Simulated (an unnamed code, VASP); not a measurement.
## PbF2: VASP and the unnamed code over several settings

```
CELL_PARAMETERS angstrom
0.00000 2.96366 2.96366
2.96366 0.00000 2.96366
2.96366 2.96366 0.00000
ATOMIC_POSITIONS crystal
Pb 0.00000 0.00000 0.00000
F 0.75000 0.75000 0.75000
F 0.25000 0.25000 0.25000
```

Single points on this cell with VASP 6.6.1 and the unnamed code. Each row is one pair of runs. Alike in all rows: spin: off; the unnamed code's potentials, cutoff: unnamed-code PAW, 420 eV.

```tsv
level	k mesh	smearing	VASP's potentials, cutoff	gap on the k mesh at the Fermi level (eV), VASP	gap on the k mesh at the Fermi level (eV), the unnamed code	least direct gap on the mesh (eV), VASP	least direct gap on the mesh (eV), the unnamed code	pressure (GPa), VASP	pressure (GPa), the unnamed code
PBE-based global hybrid	5 × 5 × 5	fermi-dirac, width 0.05 eV	VASP PAW PBE potentials, release 64 (Pb_d, F), 520 eV	6.58	6.57	6.84	6.83	0.7	0.8
PBE	8 × 8 × 8	gaussian, width 0.019 eV	VASP PAW PBE potentials, release 64 (Pb_d, F), 600 eV	4.42	4.42	4.56	4.57	2.4	2.7
PBE	8 × 8 × 8	gaussian, width 0.022 eV	VASP PAW PBE potentials, release 64 (Pb_d, F), 600 eV	4.42	4.42	4.56	4.57	2.4	2.7
PBE	8 × 8 × 8	gaussian, width 0.023 eV	VASP PAW PBE potentials, release 64 (Pb_d, F), 600 eV	4.42	4.42	4.56	4.57	2.4	2.7
PBE	8 × 8 × 8	gaussian, width 0.024 eV	VASP PAW PBE potentials, release 64 (Pb_d, F), 600 eV	?	4.42	?	4.57	?	2.7
PBE	8 × 8 × 8	gaussian, width 0.028 eV	VASP PAW PBE potentials, release 64 (Pb_d, F), 600 eV	4.42	4.42	4.56	4.57	2.4	2.7
PBE	5 × 5 × 5	fermi-dirac, width 0.05 eV	VASP PAW PBE potentials, release 64 (Pb_d, F), 600 eV	4.53	4.54	4.79	4.79	2.4	2.7
```

Question: Fill in what VASP gave in row 5.

Answer: gap on the k mesh at the Fermi level (eV): 4.42; least direct gap on the mesh (eV): 4.56; pressure (GPa): 2.4.

Neither program's run includes spin-orbit coupling. Noted on the unnamed code's runs: odd divisions of the mesh miss points on the zone boundary, where band edges often lie, so the gap on the mesh can be too wide.

Wall times: PBE single point in the unnamed code (5 runs), 0.6 to 0.67 s each on 2 threads. Between them, the runs used 1 to 2 threads of various AMD EPYC and Intel Xeon processors. Each time covers all that its run computed. The hosts were shared, so the times are rough. The unnamed code was a development build.
